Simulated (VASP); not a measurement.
ZnO2: single point with PBEsol

The system is ZnO2.

```
Zn O
1.0
     4.77325    0.23695    0.23695
     0.23695    4.77325    0.23695
     0.23695    0.23695    4.77325
Zn O
4 8
Direct
  0.00000 0.50000 0.50000
  0.50000 0.50000 0.00000
  0.50000 0.00000 0.50000
  0.00000 0.00000 0.00000
  0.41246 0.08754 0.91246
  0.08754 0.91246 0.41246
  0.91246 0.41246 0.08754
  0.58754 0.58754 0.58754
  0.41246 0.41246 0.41246
  0.08754 0.58754 0.91246
  0.91246 0.08754 0.58754
  0.58754 0.91246 0.08754
```

```json
{
 "Program": "VASP 6.6.1",
 "Task": "single point",
 "Functional": "PBEsol",
 "Potentials or basis": "VASP PAW PBE potentials, release 64 (Zn, O)",
 "Cutoff": "600 eV",
 "k mesh": "6 × 6 × 6",
 "Occupations": "gaussian, width 0.05 eV",
 "Spin": "no spin polarisation",
 "Dipole correction": "no",
 "Further INCAR settings": "ALGO = Normal; EDIFF = 1e-06; NBANDS = 60"
}
```

- Pressure: 15.4 GPa
- Largest force: 2.131 eV/Å
- Band gap on the k mesh: 0.20 eV (least direct gap 0.53 eV)

Forces on the atoms (eV/Å):
```
Zn   0.000  0.000  0.000
Zn   0.000  0.000  0.000
Zn   0.000  0.000  0.000
Zn   0.000  0.000  0.000
O   -1.013  1.531 -1.082
O    1.531 -1.082 -1.013
O   -1.082 -1.013  1.531
O   -1.050 -1.050 -1.050
O    1.050  1.050  1.050
O    1.082  1.013 -1.531
O   -1.531  1.082  1.013
O    1.013 -1.531  1.082
```

Stress tensor (GPa, compression positive):
```
 15.41 -11.17 -11.17
-11.17  15.41 -11.17
-11.17 -11.17  15.41
```

Levels at points of the mesh, in eV from the valence-band top:
```tsv
k point	band 46	band 47	band 48	band 49	band 50	band 51
(0.00, 0.00, 0.00)	-0.51	0.00	0.00	0.60	2.87	4.16
(0.50, 0.00, 0.00)	-1.35	-0.56	-0.12	0.41	3.00	3.53
(0.50, 0.50, 0.00)	-1.53	-1.28	-1.27	0.59	3.46	3.49
(0.50, 0.50, 0.50)	-2.25	-1.92	-1.92	1.08	4.01	4.64
```

It took 4.4 min on 1 thread of Oxide Virtual Turin-like Processor (shared host), peak memory 0.34 GiB.

Caveat: the cell stands under pressure; the PAW data sets were made with another functional, which shifts forces and pressure a little. A k mesh can miss the band edges.
